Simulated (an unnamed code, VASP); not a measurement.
One calculation of CoPtO2, two programs

File INCAR:

```
SYSTEM = CoPtO2
PREC     = Accurate       ! precision mode
ENCUT    = 520            ! plane-wave cutoff, eV
EDIFF    = 1E-6           ! SCF threshold, eV
ISMEAR   = -1             ! smearing method
SIGMA    = 0.05           ! smearing width, eV
LREAL    = .False.        ! projectors in reciprocal space
LASPH    = .True.         ! aspherical terms in the spheres
NELM     = 150            ! most SCF steps
ALGO     = Normal         ! electronic algorithm
ISIF     = 2              ! what is computed and relaxed
LWAVE    = .False.        ! write WAVECAR
LCHARG   = .True.         ! write CHGCAR
MAGMOM   = 0 0 0 1.155 1.155 1.155 0 0 0 0 0 0 ! initial moments
LORBIT   = 11             ! projections on sites
LSORBIT  = .True.         ! spin-orbit coupling
GGA_COMPAT= .False.      
LORBMOM  = .True.       
LMAXMIX  = 4              ! l up to which the mixer works
LVHAR    = .True.       
NBANDS   = 45             ! bands
```

KPOINTS

```
Automatic mesh
0
Gamma
  8 8 8
  0 0 0
```

The input POSCAR:

```
CoPtO2
1.0
    1.4122699173      0.8153744169      5.9393891094
   -1.4122699173      0.8153744169      5.9393891094
    0.0000000000     -1.6307488338      5.9393891094
Pt Co O
1 1 2
Direct
    0.0000000000      0.0000000000      0.0000000000
    0.5000000000      0.5000000000      0.5000000000
    0.1122440300      0.1122440300      0.1122440300
    0.8877559700      0.8877559700      0.8877559700
```

Contents of input.yaml:

```yaml
crystal:
  lattice:
    - [1.4122699173, 0.8153744169, 5.9393891094]
    - [-1.4122699173, 0.8153744169, 5.9393891094]
    - [0.0, -1.6307488338, 5.9393891094]
  atoms:
    - { symbol: Pt, position: [0.0, 0.0, 0.0] }
    - { symbol: Co, position: [0.5, 0.5, 0.5], spin: 2.001, spin_axis: [1.155, 1.155, 1.155] }
    - { symbol: O, position: [0.11224403, 0.11224403, 0.11224403] }
    - { symbol: O, position: [0.88775597, 0.88775597, 0.88775597] }
hamiltonian:
  xc: lda
  pseudopotentials: { kind: paw_fr }
magnetization:
  noncollinear: true
  spin_orbit: true
kpoints:
  mp_grid: { grid: [8, 8, 8] }
  band_path:
    path:
      - [[0.0, 0.0, 0.0], [0.5, 0.0, 0.0], [0.5, 0.179230997, -0.179230997]]
      - [[0.820769003, 0.5, 0.179230997], [0.5, 0.5, 0.5], [0.0, 0.0, 0.0], [0.3396154985, 0.0, -0.3396154985]]
      - [[0.6603845015, 0.3396154985, 0.0], [0.5, 0.5, 0.0], [0.6603845015, 0.6603845015, 0.179230997], [0.5, 0.5, 0.5]]
      - [[0.5, 0.0, 0.0], [0.820769003, 0.3396154985, 0.3396154985]]
    npoints: 14
scf:
  occupations: { method: fermi_dirac, width: 0.05 }
  n_extra_bands: 10
output:
  forces: true
  stress: true
  eigenvalues: true
  fatbands: true
```

Alike in both runs: functional LDA; k mesh 8 × 8 × 8; occupations fermi-dirac, width 0.05 eV; non-collinear spin, spin-orbit coupling.

|  | VASP | unnamed code |
| --- | --- | --- |
| version | VASP 6.6.1 | unnamed code |
| potentials or method | VASP PAW LDA potentials, release 64 (Pt, Co, O) | unnamed-code PAW |
| plane-wave cutoff (eV) | 520 | 420 |
| valence electrons in the cell | 31 | 47 |
| task | single point | band structure |

```csv
,VASP,unnamed code,unnamed code less VASP
pressure (GPa),-11.0,-11.8,-0.84
"traceless stress, the component that is largest in VASP (GPa)",-1.51,-1.94,-0.427
rms of the force components (eV/Å),0.053,0.051,-0.0022
net moment per atom (μB),0.00,0.00,0.000
```

LDA's correlation is that of Perdew and Zunger in VASP and of Perdew and Wang (1992) in the unnamed code. Atom by atom the forces differ by 0.002 eV/Å (rms over components). VASP's potentials hold 31 valence electrons a cell and the unnamed code's 47, so a difference there can come from the potentials and not from the codes.

Time and hardware:

|  | VASP | unnamed code |
| --- | --- | --- |
| wall time | not given | 157 s |
| run on | 1 core | 2 threads |
| processor | Intel Xeon Platinum 8375C (Ice Lake) | Intel Xeon Platinum 8259CL (Skylake/Cascade Lake) |
| launch command | `mpirun -np 1 vasp_ncl > vasp.out` | `dft run input.yaml --threads 2 --pin off --max-ram 5632MiB --backend cpu --events-out ev --progress --plain --runs-dir out` |

Each time is that of a single run on a host shared with other jobs, which can slow it. A run may also have computed things that aren't shown. The unnamed code was a development build. These times show the scale of the cost.
